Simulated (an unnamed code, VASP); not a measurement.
**Na2IBr in VASP and in the unnamed code**

Contents of POSCAR:

```
Na2IBr
1.0
    2.1962376466      1.2679983965      7.1636387384
   -2.1962376466      1.2679983965      7.1636387384
    0.0000000000     -2.5359967930      7.1636387384
Br I Na
1 1 2
Direct
    1.0000000000      0.0000000000      0.0000000000
    0.5000000000      0.5000000000      0.5000000000
    0.2562623654      0.2562623654      0.2562623654
    0.7437376346      0.7437376346      0.7437376346
```

Contents of INCAR.step1:

```
PREC = Accurate ; ENCUT = 520
ISMEAR = 0 ; SIGMA = 0.01
LREAL = False ; LASPH = True
NELM = 60 ; NBANDS = 22
GGA = PE ; ALGO = Normal
EDIFF = 1E-4 ; LWAVE = True
LCHARG = False
```

Contents of INCAR.step2:

```
PREC = Accurate ; ENCUT = 520
EDIFF = 1E-6 ; ISMEAR = 0
SIGMA = 0.01 ; LREAL = False
LASPH = True ; NELM = 60
ALGO = Normal ; ISIF = 2
LWAVE = False ; LCHARG = False
METAGGA = R2SCAN ; LMIXTAU = True
NBANDS = 22 ; ISTART = 1
```

The input KPOINTS:

```
Automatic mesh
0
Gamma
  8 8 8
```

Input for the unnamed code:

```yaml
crystal:
  lattice:
    - [2.1962376466, 1.2679983965, 7.1636387384]
    - [-2.1962376466, 1.2679983965, 7.1636387384]
    - [0.0, -2.535996793, 7.1636387384]
  atoms:
    - { symbol: Br, position: [1.0, 0.0, 0.0] }
    - { symbol: I, position: [0.5, 0.5, 0.5] }
    - { symbol: Na, position: [0.2562623654, 0.2562623654, 0.2562623654] }
    - { symbol: Na, position: [0.7437376346, 0.7437376346, 0.7437376346] }
kpoints:
  mp_grid: { grid: [8, 8, 8] }
  band_path:
    path:
      - [0.0, 0.0, 0.0]
      - [0.5, 0.5, 0.5]
      - [0.812446202, 0.187553798, 0.5]
      - [0.5, -0.187553798, 0.187553798]
      - [0.5, 0.0, 0.0]
      - [0.343776899, -0.343776899, 0.0]
      - [0.656223101, 0.0, 0.343776899]
      - [0.5, 0.0, 0.5]
    npoints: 1
hamiltonian:
  xc: r2scan
scf:
  occupations: { method: fixed }
  n_extra_bands: 5
output:
  forces: true
  stress: true
  eigenvalues: true
```

Alike in both runs: task single point; functional r2SCAN; k mesh 8 × 8 × 8; no spin polarisation.

|  | VASP | unnamed code |
| --- | --- | --- |
| version | VASP 6.6.1 | unnamed code |
| potentials or method | VASP PAW PBE potentials, release 64 (Br, I, Na_pv) | plane waves, PAW |
| plane-wave cutoff (eV) | 520 | 500 |
| occupations | gaussian, width 0.01 eV | fixed |
| valence electrons in the cell | 28 | 42 |

The unnamed code gave:

```
gap on the k mesh at the Fermi level (eV) : 4.05
pressure (GPa)                            : 0.0
rms of the force components (eV/Å)        : 0.001
```

Question: Which values does VASP return?

Answer: gap on the k mesh at the Fermi level (eV): 4.06; pressure (GPa): -0.1; rms of the force components (eV/Å): 0.005.

VASP's potentials were made for PBE, not for r2SCAN. Atom by atom the forces differ by 0.007 eV/Å (rms over components). VASP's potentials hold 28 valence electrons a cell and the unnamed code's 42, so a difference there can come from the potentials and not from the codes.

Spin-orbit coupling is off throughout.

Cost of the runs:

- unnamed code: 11 s of wall time on 2 threads of an Arm Neoverse V2, started by `dft run input.yaml --threads 2 --pin off --max-ram 2764MiB --backend cpu --events-out ev --progress --plain --runs-dir out`.

Each time is that of a single run on a shared host, so it is rough. A run may also have computed things that aren't shown. The unnamed code was a development build.
